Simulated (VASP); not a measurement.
Set up this calculation in VASP 6.6.1, as the native input.

```
Task                   : relaxation of cell and atoms
Functional             : PBE
Potentials or basis    : VASP PAW PBE potentials, release 64 (Mg, Si, N)
Cutoff                 : 600 eV
k mesh                 : 4 × 4 × 4
Occupations            : gaussian, width 0.2 eV
Spin                   : no spin polarisation
Dipole correction      : no
Further INCAR settings : ALGO = Normal; EDIFF = 1e-07; IBRION = 2; EDIFFG = -0.08; NSW = 36; ISIF = 3
```

The structure of MgSi4N2 lies in POSCAR:

```
MgSi4N2
1.0
    0.0000000000      3.6928006800      3.6928006800
    3.6928006800      0.0000000000      3.6928006800
    3.6928006800      3.6928006800      0.0000000000
Mg Si N
1 4 2
Direct
    0.7500000000      0.7500000000      0.7500000000
    0.4125656900      0.4125656900      0.4125656900
    0.4125656900      0.4125656900      0.7623029400
    0.4125656900      0.7623029400      0.4125656900
    0.7623029400      0.4125656900      0.4125656900
    0.0000000000      0.0000000000      0.0000000000
    0.2500000000      0.2500000000      0.2500000000
```

The cell was generated, and may not be a known phase.

One way to write it, as run:

INCAR

```
SYSTEM = MgSi4N2
PREC = Accurate
ENCUT = 600
EDIFF = 1E-7
ISMEAR = 0
SIGMA = 0.2
LREAL = .False.
LASPH = .True.
NELM = 120
ALGO = Normal
ISIF = 3
LWAVE = .False.
LCHARG = .False.
GGA = PE
IBRION = 2
NSW = 36
EDIFFG = -0.08
GGA_COMPAT = .False.
NELMIN = 4
```

KPOINTS

```
regular mesh
0
Gamma
  4 4 4
  0 0 0
```

Potentials or basis: VASP PAW PBE potentials, release 64 (Mg, Si, N).

Command:

```sh
$ cat potpaw_PBE.64/Mg/POTCAR potpaw_PBE.64/Si/POTCAR potpaw_PBE.64/N/POTCAR > POTCAR
$ mpirun -np 1 vasp_std > vasp.out
```

Results of the run:

The relaxed volume is 15.51 Å³/atom. The relaxed cell is a = 5.355 Å, b = 5.355 Å, c = 5.355 Å, α = 60.00°, β = 60.00°, γ = 60.00°. The space group after relaxing (to 0.1 Å) is F-43m (No. 216), the pressure after relaxing is 0.0 GPa and the largest force after relaxing is 0.006 eV/Å. The band gap on the k mesh is zero (bands 14 and 15 overlap by 1.42 eV).

Caveat: the k points lie up to 0.36 Å⁻¹ apart in the final cell, too coarse for converged energies and pressures of a metal.

It took 4.3 min on 1 thread of Intel Xeon 8481C, with other jobs on the host, peak memory 0.28 GiB.
